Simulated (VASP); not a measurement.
Crystal: Be2C.

```xyz
3
Lattice="0.0000 2.1605 2.1605 2.1605 0.0000 2.1605 2.1605 2.1605 0.0000" Properties=species:S:1:pos:R:3 pbc="T T T"
C     0.0000    0.0000    0.0000
Be    1.0802    1.0802    1.0802
Be    3.2407    3.2407    3.2407
```

Base run:

- Program: VASP 6.6.1
- Functional: PBEsol
- Potentials or basis: VASP PAW PBE potentials, release 64 (C, Be)
- Cutoff: 600 eV
- k mesh: 6 × 6 × 6
- Occupations: gaussian, width 0.01 eV
- Spin: no spin polarisation

Its results: band gap on the k mesh 1.06 eV (least direct gap 4.09 eV); pressure -0.9 GPa.

Question: The run is repeated on the same cell with these changes: functional from PBEsol to LDA; potentials or basis from VASP PAW PBE potentials, release 64 (C, Be) to VASP PAW LDA potentials, release 64 (C, Be). What comes out?

Answer: Band gap on the k mesh 1.18 eV (least direct gap 4.03 eV); pressure -7.1 GPa.

Caveats: the PAW data sets were made with another functional, which shifts forces and pressure a little (at least some runs); the cell stands under tension (at least some runs).

A k mesh can miss the band edges.

Wall-clock times with 3 atoms in the input: LDA single point, 3.6 s; PBEsol single point, 4.6 s. They ran on one MPI rank of AMD EPYC 7R43 (Zen 3). Launch command: `mpirun -np 1 vasp_std > vasp.out`. The times give a sense of scale, and aren't a controlled comparison. The hosts were shared with other jobs.
